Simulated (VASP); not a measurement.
The system is Cu.

```xyz
1
Lattice="0.0000 1.8075 1.8075 1.8075 0.0000 1.8075 1.8075 1.8075 0.0000" Properties=species:S:1:pos:R:3 pbc="T T T"
Cu    0.0000    0.0000    0.0000
```

```yaml
Program: VASP 6.6.1
Task: relaxation of cell and atoms
Functional: LDA
Potentials_or_basis: VASP PAW LDA potentials, release 64 (Cu_sv_GW)
Cutoff: 820 eV
k_mesh: 21 × 21 × 21
Occupations: fermi-dirac, width 0.05 eV
Spin: no spin polarisation
```

At the start: pressure -13.5 GPa; volume 11.81 Å³/atom.

Problem. How do energy, volume and symmetry change on relaxing?

Solution. Over 8 steps the energy falls by 42.5 meV/atom and the volume is 10.89 Å³/atom (-7.8 %); space group Fm-3m (No. 225, to 0.1 Å) before and after.

The path:
```csv
step,energy change (eV),largest force (eV/Å),pressure (GPa),volume (Å³)
1,0.0000,0.0000,-13.49,11.81
2,-0.0117,0.0000,15.12,10.19
3,-0.0425,0.0000,-0.10,10.89
4,-0.0425,0.0000,0.16,10.87
5,-0.0425,0.0000,0.10,10.89
6,-0.0424,0.0000,-0.46,10.91
7,-0.0425,0.0000,-0.22,10.89
8,-0.0425,0.0000,0.01,10.89
```

Final structure:
```yaml
crystal:
  lattice:
    - [0.00000, 1.75910, 1.75910]
    - [1.75910, 0.00000, 1.75910]
    - [1.75910, 1.75910, 0.00000]
  atoms:
    - { symbol: Cu, position: [0.00000, 0.00000, 0.00000] }
```

Run time: the LDA cell relaxation behind this took 2.4 min of wall time on one MPI rank of Intel Xeon 6975P-C (Granite Rapids). Launch command: `mpirun -np 1 vasp_std > vasp.out`. The host was shared, so the time is rough.
